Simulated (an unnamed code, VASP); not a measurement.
**Ti3Al in VASP and in the unnamed code**

```
CELL_PARAMETERS angstrom
0.00000 3.14765 3.14765
3.14765 0.00000 3.14765
3.14765 3.14765 0.00000
ATOMIC_POSITIONS crystal
Ti 0.75000 0.75000 0.75000
Ti 0.25000 0.25000 0.25000
Ti 0.00000 0.00000 0.00000
Al 0.50000 0.50000 0.50000
```

Alike in both runs: task relaxation of cell and atoms; functional LDA; k mesh 10 × 10 × 10; occupations gaussian, width 0.1 eV; no spin polarisation.

|  | VASP | unnamed code |
| --- | --- | --- |
| version | VASP 6.6.1 | unnamed code |
| potentials or method | VASP PAW LDA potentials, release 64 (Ti_sv, Al), cutoff 600 eV | scalar-relativistic, plane waves, PAW |
| valence electrons in the cell | 39 | 39 |

|  | VASP | unnamed code | unnamed code less VASP |
| --- | --- | --- | --- |
| gap on the k mesh at the Fermi level, each at its own relaxed structure (eV) | none | none | - |
| relaxed volume (Å³/atom) | 15.60 | 15.60 | -0.003 |
| relaxed cell length with the largest relative difference (Å) | 4.453 | 4.452 | -0.0003 |

LDA's correlation is that of Perdew and Zunger in VASP and of Perdew and Wang (1992) in the unnamed code. A gap of «none» marks a metal or a gap that the smearing closes.

Run times:

|  | VASP | unnamed code |
| --- | --- | --- |
| wall time | not given | 2.7 s |
| run on | 1 core | 4 threads |
| processor | Intel Xeon 6975P-C (Granite Rapids) | Intel Xeon 6975P-C (Granite Rapids) |
| launch command | `mpirun -np 1 vasp_std > vasp.out` | `dft run input.yaml --threads 4 --pin off --max-ram 10240MiB --backend cpu --events-out ev --progress --plain --runs-dir out` |

Each run was timed once on a shared host, so it is rough. The unnamed code's time covers its whole relaxation, of 4 steps. The unnamed code was a development build.
